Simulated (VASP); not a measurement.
# Cr (Fd-3m) in VASP: notebook, part 2 of 2

VASP 6.6.1. Earlier steps stand in the parts before.

### 5 Single point, BLYP (volume scaled by 1.08)

Input file INCAR:

```
  AGGAC = 1.0
  AGGAX = 1.0
  ALDAC = 0.0
  ALDAX = 1.0
  ALGO = Normal
  EDIFF = 1E-6
  ENCUT = 520
  GGA = B5
  ISIF = 2
  ISMEAR = -1
  LASPH = T
  LCHARG = F
  LREAL = F
  LWAVE = F
  NBANDS = 19
  NELM = 100
  PREC = Accurate
  SIGMA = 0.1
```

Input file KPOINTS:

```
k-points
0
Gamma
  12 12 12
```

Input file POSCAR:

```
Cr
1.0
    0.0000000000      2.6558043408      2.6558043408
    2.6558043408      0.0000000000      2.6558043408
    2.6558043408      2.6558043408      0.0000000000
Cr
2
Direct
    0.1250000000      0.1250000000      0.1250000000
    0.8750000000      0.8750000000      0.8750000000
```

Potentials or basis: VASP PAW PBE potentials, release 64 (Cr_pv).

Command:

```
cat potpaw_PBE.64/Cr_pv/POTCAR > POTCAR
mpirun -np 1 vasp_std > vasp.out
```

OUTCAR:

```text
EDIFF = 1E-6
   ENCUT = 520
   GGA = B5
   ISIF = 2
   ISMEAR = -1
   LASPH = T
   LREAL = F
   NELM = 100
   PREC = Accurate

 ion  position               nearest neighbor table
   1  0.125  0.125  0.125-   2 2.30   2 2.30   2 2.30   2 2.30
   2  0.875  0.875  0.875-   1 2.30   1 2.30   1 2.30   1 2.30

  LATTYP: Found a face centered cubic cell.
 ALAT       =     5.3116086816

  Lattice vectors:

 A1 = (   0.0000000000,   2.6558043408,   2.6558043408)
 A2 = (   2.6558043408,   0.0000000000,   2.6558043408)
 A3 = (   2.6558043408,   2.6558043408,   0.0000000000)

Analysis of symmetry for initial positions (statically):
=====================================================================
 Subroutine PRICEL returns:
 Original cell was already a primitive cell.

 Routine SETGRP: Setting up the symmetry group for a
 face centered cubic supercell.

 Subroutine GETGRP returns: Found 48 space group operations
 (whereof 12 operations were pure point group operations)
 out of a pool of 48 trial point group operations.

The static configuration has the point symmetry D_3d.
 The point group associated with its full space group is O_h .

Analysis of symmetry for dynamics (positions and initial velocities):
=====================================================================
 Subroutine PRICEL returns:
 Original cell was already a primitive cell.

 Routine SETGRP: Setting up the symmetry group for a
 face centered cubic supercell.

 Subroutine GETGRP returns: Found 48 space group operations
 (whereof 12 operations were pure point group operations)
 out of a pool of 48 trial point group operations.

The dynamic configuration has the point symmetry D_3d.
 The point group associated with its full space group is O_h .

 Subroutine INISYM returns: Found 48 space group operations
 (whereof 12 operations are pure point group operations),
 and found     1 'primitive' translations

----------------------------------------------------------------------------------------

                                     Primitive cell

  volume of cell :      37.4644

  direct lattice vectors                    reciprocal lattice vectors
     0.000000000  2.655804341  2.655804341    -0.188266881  0.188266881  0.188266881
     2.655804341  0.000000000  2.655804341     0.188266881 -0.188266881  0.188266881
     2.655804341  2.655804341  0.000000000     0.188266881  0.188266881 -0.188266881

  length of vectors
     3.755874518  3.755874518  3.755874518     0.326087803  0.326087803  0.326087803

  position of ions in fractional coordinates (direct lattice)
     0.125000000  0.125000000  0.125000000
     0.875000000  0.875000000  0.875000000

  ion indices of the primitive-cell ions
   primitive index   ion index
                 1           1
                 2           2

----------------------------------------------------------------------------------------

 KPOINTS: k-points

Automatic generation of k-mesh.
 Grid dimensions read from file:
 generate k-points for:   12   12   12

 Generating k-lattice:

  Cartesian coordinates                     Fractional coordinates (reciprocal lattice)
    -0.015688907  0.015688907  0.015688907     0.083333333  0.000000000  0.000000000
     0.015688907 -0.015688907  0.015688907     0.000000000  0.083333333  0.000000000
     0.015688907  0.015688907 -0.015688907     0.000000000  0.000000000  0.083333333

  Length of vectors
     0.027173984  0.027173984  0.027173984

  Shift w.r.t. Gamma in fractional coordinates (k-lattice)
     0.000000000  0.000000000  0.000000000

 Subroutine IBZKPT returns following result:
 ===========================================

 Found     72 irreducible k-points:

 Following reciprocal coordinates:
            Coordinates               Weight
  0.000000  0.000000  0.000000      1.000000
  0.083333  0.000000  0.000000      8.000000
  0.166667  0.000000  0.000000      8.000000
  0.250000  0.000000  0.000000      8.000000
  0.333333  0.000000  0.000000      8.000000
  0.416667  0.000000  0.000000      8.000000
[... 16 lines left out ...]
  0.500000  0.166667  0.000000     24.000000
 -0.416667  0.166667  0.000000     24.000000
 [... further k-points ...]
   k-points           NKPTS =     72   k-points in BZ     NKDIM =     72   number of bands    NBANDS=     19
   number of dos      NEDOS =    301   number of ions     NIONS =      2
   total plane-waves  NPLWV =  21952
   dimension x,y,z NGX =    28 NGY =   28 NGZ =   28
   dimension x,y,z NGXF=    56 NGYF=   56 NGZF=   56
   ions per type =               2
   NGX,Y,Z   is equivalent  to a cutoff of  12.39, 12.39, 12.39 a.u.
   NGXF,Y,Z  is equivalent  to a cutoff of  24.79, 24.79, 24.79 a.u.
 SYSTEM =  unknown system
   PREC   = accura    normal or accurate (medium, high low for compatibility)
   ISTART =      0    job   : 0-new  1-cont  2-samecut
   ICHARG =      2    charge: 1-file 2-atom 10-const
   ISPIN  =      1    spin polarized calculation?
   LNONCOLLINEAR =      F non collinear calculations
   LSORBIT =      F    spin-orbit coupling
   LASPH  =      T    aspherical Exc in radial PAW
   ENCUT  =  520.0 eV  38.22 Ry    6.18 a.u.   6.98  6.98  6.98*2*pi/ulx,y,z
   NELM   =    100;   NELMIN=  2; NELMDL= -5     # of ELM steps
   EDIFF  = 0.1E-05   stopping-criterion for ELM
   LREAL  =      F    real-space projection
   EDIFFG = 0.1E-04   stopping-criterion for IOM
   NSW    =      0    number of steps for IOM
   IBRION =     -1    ionic relax: 0-MD 1-quasi-New 2-CG
   NFREE  =      0    steps in history (QN), initial steepest desc. (CG)
   ISIF   =      2    stress and relaxation
   ISYM   =      2    0-nonsym 1-usesym 2-fastsym
   POTIM  = 0.5000    time-step for ionic-motion
   TEBEG  =    0.0;   TEEND  =   0.0 temperature during run
   PSTRESS=    0.0 pullay stress
   NELECT =      24.0000    total number of electrons
   NUPDOWN=      -1.0000    fix difference up-down
   EMIN   =  10.00;   EMAX   =-10.00  energy-range for DOS
   EFERMI =   0.00;   METHOD = LEGACY
   ISMEAR =    -1;   SIGMA  =   0.10  broadening in eV -4-tet -1-fermi 0-gaus
   EFERMI_NEDOS =   21; number of points for ismear=-14 and -15
   IALGO  =     38    algorithm
   IMIX   =      4    mixing-type and parameters
     AMIX     =   0.40;   BMIX     =  1.00
     AMIX_MAG =   1.60;   BMIX_MAG =  1.00
  volume/ion in A,a.u.               =      18.73       126.41
  Fermi-wavevector in a.u.,A,eV,Ry     =   1.411256  2.666887 27.097959  1.991644
  Thomas-Fermi vector in A             =   2.533126
   LORBIT       =      0    0 simple, 1 ext, 2 COOP (PROOUT), +10 PAW based schemes
   GGA     = B5    functional components
   LHFCALC =     F    Hartree Fock is set to
   AEXX    =    0.0000 exact exchange contribution
   IVDW    =     0    specifies the selected vdW correction
   LEPSILON=     F    determine dielectric tensor
   LRPA    =     F    only Hartree local field effects (RPA)
 non-spin polarized calculation
  energy-cutoff  :      520.00
  volume of cell :       37.46
 maximum number of plane-waves:      1036
   NGX = 13   NGY = 13   NGZ = 13

 number of electron      24.0000024 magnetization

 Free energy of the ion-electron system (eV)
  ---------------------------------------------------
  ext. energy  EPLUGINS =         0.00000000
  ---------------------------------------------------
  free energy    TOTEN  =       -13.20605687 eV

  energy without entropy =      -13.05537454  energy(sigma->0) =      -13.13071571

 E-fermi :   5.5277     XC(G=0): -10.1032

 val. band max:        5.5252202370   @ k =  -0.3333   0.2500   0.0000
 cond. band min:       5.5301908656   @ k =   0.3333   0.0833   0.0000
 fundamental gap:      0.0049706286
 Fermi energy:         5.5277034625

 k-point     1 :       0.0000    0.0000    0.0000
  band No.  band energies     occupation
      1     -36.9136      2.00000
      2     -36.9136      2.00000
      3     -36.9136      2.00000
      4     -36.3319      2.00000
      5     -36.3319      2.00000
      6     -36.3319      2.00000
[... 11 lines left out ...]
     18      13.3844      0.00000
     19      13.3845      0.00000

 k-point     2 :       0.0833    0.0000    0.0000
  band No.  band energies     occupation
      1     -36.9186      2.00000
      2     -36.9186      2.00000
      3     -36.9133      2.00000
      4     -36.3332      2.00000
      5     -36.3269      2.00000
      6     -36.3269      2.00000
[... 476 lines left out ...]
 k-point    24 :      -0.4167    0.1667    0.0000
  band No.  band energies     occupation
      1     -37.0326      2.00000
      2     -36.9934      2.00000
      3     -36.8306      2.00000
      4     -36.4252      2.00000
      5     -36.2518      2.00000
      6     -36.2188      2.00000
[... 11 lines left out ...]
     18       9.0067      0.00000
     19      12.8827      0.00000

 [... further k-points ...]
[... 5 lines left out ...]
  --------------------------------------------------------------------------------------
  -------------------------------------------------------------------------------------
  Total       -1.4065813     -1.4065813     -1.4065813      0.0000000     -0.0000000     -0.0000000
  in kB      -60.1529873    -60.1529873    -60.1529873      0.0000000     -0.0000000     -0.0000000
  external PRESSURE =     -60.1529873 kB  Pullay stress =       0.0000000 kB

 VOLUME and BASIS-vectors are now :
 -----------------------------------------------------------------------------
  energy-cutoff  :      520.00
  volume of cell :       37.46
      direct lattice vectors                 reciprocal lattice vectors
     0.000000000  2.655804341  2.655804341    -0.188266881  0.188266881  0.188266881
     2.655804341  0.000000000  2.655804341     0.188266881 -0.188266881  0.188266881
     2.655804341  2.655804341  0.000000000     0.188266881  0.188266881 -0.188266881

 POSITION                                       TOTAL-FORCE (eV/Angst)
 -----------------------------------------------------------------------------------
      0.66395      0.66395      0.66395        -0.000000      0.000000      0.000000
      4.64766      4.64766      4.64766         0.000000     -0.000000     -0.000000
 -----------------------------------------------------------------------------------
    total drift:                                0.000000      0.000000     -0.000000

  FREE ENERGIE OF THE ION-ELECTRON SYSTEM (eV)
  ---------------------------------------------------
  free  energy   TOTEN  =       -13.2060568693 eV

  energy  without entropy=      -13.0553745425  energy(sigma->0) =      -13.13071571
```

OSZICAR:

```text
N       E                     dE             d eps       ncg     rms          rms(c)
DAV:   1     0.246007793632E+03    0.24601E+03   -0.14721E+04  2736   0.143E+03
DAV:   2    -0.663867419845E+01   -0.25265E+03   -0.24783E+03  2769   0.416E+02
DAV:   3    -0.141114014499E+02   -0.74727E+01   -0.73182E+01  2970   0.882E+01
DAV:   4    -0.142240804926E+02   -0.11268E+00   -0.11245E+00  3354   0.991E+00
DAV:   5    -0.142268060531E+02   -0.27256E-02   -0.27253E-02  3362   0.152E+00    0.941E+00
DAV:   6    -0.133079440484E+02    0.91886E+00   -0.83095E+00  2897   0.281E+01    0.259E+00
DAV:   7    -0.132087203913E+02    0.99224E-01   -0.53740E-01  2883   0.753E+00    0.139E+00
DAV:   8    -0.132059234207E+02    0.27970E-02   -0.19360E-02  2928   0.164E+00    0.104E-01
DAV:   9    -0.132060020250E+02   -0.78604E-04   -0.86425E-04  3701   0.344E-01    0.516E-02
DAV:  10    -0.132060541023E+02   -0.52077E-04   -0.89848E-05  3015   0.678E-02    0.572E-03
DAV:  11    -0.132060561917E+02   -0.20894E-05   -0.37773E-06  3415   0.114E-02    0.265E-03
DAV:  12    -0.132060568693E+02   -0.67761E-06   -0.72004E-07  2309   0.525E-03
   1 F= -.13206057E+02 E0= -.13130716E+02  d E =-.150682E+00
```

Wall time 23 s (1 thread of Intel Xeon 6975P-C (Granite Rapids), shared host); peak memory 0.17 GiB.

Results:

```
Free energy            : -13.2061 eV
Pressure               : -6.0 GPa
Band gap on the k mesh : zero (band 12 reaches 5.75 eV, above the bottom of band 13 at 5.38 eV)
```

Levels at points of the mesh, in eV from the Fermi level:
| k point | band 10 | band 11 | band 12 | band 13 | band 14 | band 15 |
| --- | --- | --- | --- | --- | --- | --- |
| (0.00, 0.00, 0.00) | -0.92 | -0.92 | -0.92 | 0.94 | 0.94 | 0.94 |
| (0.50, 0.00, 0.00) | -1.12 | -0.92 | -0.92 | -0.04 | 1.60 | 1.60 |
| (0.50, 0.50, 0.00) | -0.83 | -0.26 | -0.26 | 0.73 | 0.73 | 2.56 |

Caveat: the PAW data sets were made with another functional, which shifts forces and pressure a little; the run has no spin polarisation.

### 6 Summary

```csv
cell,gap on the mesh (eV),pressure (GPa)
"a = 3.611 Å, angles 60.0°, 2 atoms",none,4.3
"a = 3.661 Å, angles 60.0°, 2 atoms",none,0.2
"a = 3.709 Å, angles 60.0°, 2 atoms",none,-3.2
"a = 3.756 Å, angles 60.0°, 2 atoms",none,-6.0
```

Alike in all rows: task single point; level BLYP; potentials or basis VASP PAW PBE potentials, release 64 (Cr_pv); no spin polarisation; k mesh 12 × 12 × 12; cutoff (eV) 520; smearing fermi-dirac 0.1 eV.

Caveats: the PAW data sets were made with another functional, which shifts forces and pressure a little; the run has no spin polarisation.

Absolute energies hang on the potentials; compare differences alone.
